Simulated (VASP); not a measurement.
The system is Mn.

```
Mn
1.0
     2.33246    0.00000    0.00000
     0.00000    2.33246    0.00000
     0.00000    0.00000    2.33246
Mn
1
Direct
  0.00000 0.00000 0.00000
```

- Program: VASP 6.6.1
- Task: relaxation of cell and atoms
- Functional: r2SCAN
- Potentials or basis: VASP PAW PBE potentials, release 64 (Mn_pv)
- Cutoff: 600 eV
- k mesh: 13 × 13 × 13
- Occupations: fermi-dirac, width 0.1 eV
- Spin: no spin polarisation

At the start: pressure -17.6 GPa; volume 12.69 Å³/atom.

How do energy, volume and symmetry change on relaxing?

Over 4 steps the energy falls by 67.1 meV/atom and the volume is 11.57 Å³/atom (-8.9 %); space group Pm-3m (No. 221, to 0.05 Å).

The path:
```
step  energy change (eV)  largest force (eV/Å)  pressure (GPa)  volume (Å³)
   1              0.0000                0.0000          -17.60        12.69
   2              0.0564                0.0000           34.64        10.30
   3             -0.0670                0.0000           -0.66        11.59
   4             -0.0671                0.0000           -0.13        11.57
```

Final structure:
```
Mn
1.0
     2.26149    0.00000    0.00000
     0.00000    2.26149    0.00000
     0.00000    0.00000    2.26149
Mn
1
Cartesian
  0.0000 0.0000 0.0000
```

Caveat: the PAW data sets were made with another functional, which shifts forces and pressure a little; the run has no spin polarisation.

The r2SCAN cell relaxation behind this took 2.2 min on one MPI rank of Intel Xeon Platinum 8259CL (Skylake/Cascade Lake). Launch command: `mpirun -np 1 vasp_std > vasp.out`. The host was shared with other jobs, which can slow a run.
